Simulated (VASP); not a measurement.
Set up this calculation in VASP 6.6.1, as the native input.

| Item | Value |
| --- | --- |
| Task | single point |
| Functional | r2SCAN |
| Potentials or basis | VASP PAW PBE potentials, release 64 (Fr_sv, Br) |
| Cutoff | 520 eV |
| k mesh | 6 × 6 × 6 |
| Occupations | gaussian, width 0.05 eV |
| Spin | no spin polarisation |
| Dipole correction | no |
| Further INCAR settings | ALGO = Normal; EDIFF = 1e-06; NBANDS = 15 |

The system is FrBr.

```
Fr Br
1.0
     4.41676    0.00758    0.04456
     0.00758    4.44008   -0.01637
     0.04456   -0.01637    4.41305
Fr Br
1 1
Direct
  0.99954 0.00654 0.99857
  0.50046 0.49346 0.50143
```

This cell differs from its parent crystal: atoms moved at random and the cell strained at random.

The input as run:

POSCAR

```
FrBr
1.0
    4.4167609933      0.0075773877      0.0445573755
    0.0075773877      4.4400761100     -0.0163740832
    0.0445573755     -0.0163740832      4.4130481539
Fr Br
1 1
Direct
   -0.0004587941      0.0065351662     -0.0014337395
    0.5004587941      0.4934648338      0.5014337395
```

INCAR.step1

```
SYSTEM = FrBr
  ALGO = Normal
  EDIFF = 1E-4
  ENCUT = 520
  GGA = PE
  ISMEAR = 0
  LASPH = .True.
  LCHARG = .False.
  LREAL = .False.
  LWAVE = .True.
  NBANDS = 15
  NELM = 80
  PREC = Accurate
  SIGMA = 0.05
```

INCAR.step2

```
SYSTEM = FrBr
  ALGO = Normal
  EDIFF = 1E-6
  ENCUT = 520
  ISIF = 2
  ISMEAR = 0
  ISTART = 1
  LASPH = .True.
  LCHARG = .False.
  LMIXTAU = .True.
  LREAL = .False.
  LWAVE = .False.
  METAGGA = R2SCAN
  NBANDS = 15
  NELM = 80
  PREC = Accurate
  SIGMA = 0.05
```

KPOINTS

```
k-points
0
Gamma
  6 6 6
  0 0 0
```

Potentials or basis: VASP PAW PBE potentials, release 64 (Fr_sv, Br).

Launch:

```bash
$ cat potpaw_PBE.64/Fr_sv/POTCAR potpaw_PBE.64/Br/POTCAR > POTCAR
$ cp INCAR.step1 INCAR
$ mpirun -np 1 vasp_std > vasp.out
$ cp INCAR.step2 INCAR
$ mpirun -np 1 vasp_std > vasp.out
```

It gave:

The pressure is -0.1 GPa, the largest force is 0.047 eV/Å and the band gap on the k mesh is 4.53 eV.

Caveat: the cell differs from its parent crystal (atoms moved at random and the cell strained at random); the PAW data sets were made with another functional, which shifts forces and pressure a little; spin-orbit coupling is left out, which moves the levels of the heavy elements.

Wall time 3.9 min on 1 thread of Intel(R) Xeon(R) Platinum 8488C (Sapphire Rapids), on a shared host, peak memory 0.35 GiB.
